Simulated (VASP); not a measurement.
Set up this calculation in VASP 6.6.1, as the native input.

| Property | Result |
| --- | --- |
| Task | single point |
| Functional | PBE |
| Dispersion | D3(BJ) |
| Potentials or basis | VASP PAW PBE potentials, release 64 (Pt, F, H) |
| Cutoff | 520 eV |
| k mesh | 4 × 4 × 1 |
| Occupations | gaussian, width 0.15 eV |
| Spin | no spin polarisation |
| Dipole correction | no |
| Further INCAR settings | ALGO = Normal; EDIFF = 1e-06; NBANDS = 77 |

The structure of HPt12F lies in POSCAR:

```
HPt12F
1.0
    5.5437170000      0.0000000000      0.0000000000
    2.7718590000      4.8010000000      0.0000000000
    0.0000000000      0.0000000000     16.5264260000
Pt F H
12 1 1
Direct
    0.1666666600      0.1666666600      0.0605091500
    0.6666666800      0.1666666600      0.0605091500
    0.1666666300      0.6666666500      0.0605091500
    0.6666666400      0.6666666500      0.0605091500
   -0.1744103990      0.3385644533      0.2000564652
    0.3252816710      0.3387836336      0.2003060200
   -0.1747532819      0.8388771528      0.2000875469
    0.3255134761      0.8384805909      0.2002954204
   -0.0181898781      0.0128843733      0.3397517815
    0.4833796546      0.0115588544      0.3401005239
   -0.0168779615      0.5115170389      0.3400007894
    0.4834871958      0.5113046397      0.3404789007
    1.1568420327      0.8408282782      0.5161660762
    1.2784383574      0.7188476970      0.4759679023
```

One way to write it, as run:

INCAR

```
PREC = Accurate
ENCUT = 520
EDIFF = 1E-6
ISMEAR = 0
SIGMA = 0.15
LREAL = F
LASPH = T
NELM = 80
ALGO = Normal
ISIF = 2
LWAVE = F
LCHARG = T
GGA = PE
IVDW = 12
LELF = T
LVHAR = T
NBANDS = 77
```

KPOINTS

```
Automatic mesh
0
Gamma
  4 4 1
```

Potentials or basis: VASP PAW PBE potentials, release 64 (Pt, F, H).

The run is started by

```sh
$ cat potpaw_PBE.64/Pt/POTCAR potpaw_PBE.64/F/POTCAR potpaw_PBE.64/H/POTCAR > POTCAR
$ mpirun -np 1 vasp_std > vasp.out
```

It gave:

```
Largest force              : 0.251 eV/Å
Band gap on the k mesh     : zero (bands 64 and 65 overlap by 0.68 eV)
Dispersion energy per atom : -0.451 eV
```

Caveat: there is no dipole correction, which matters where the two faces differ; spin-orbit coupling is left out, which moves the levels of the heavy elements.

Run time: 13 min on 1 thread of Intel(R) Xeon(R) Platinum 8488C (Sapphire Rapids), with other jobs on the host, peak memory 0.62 GiB.
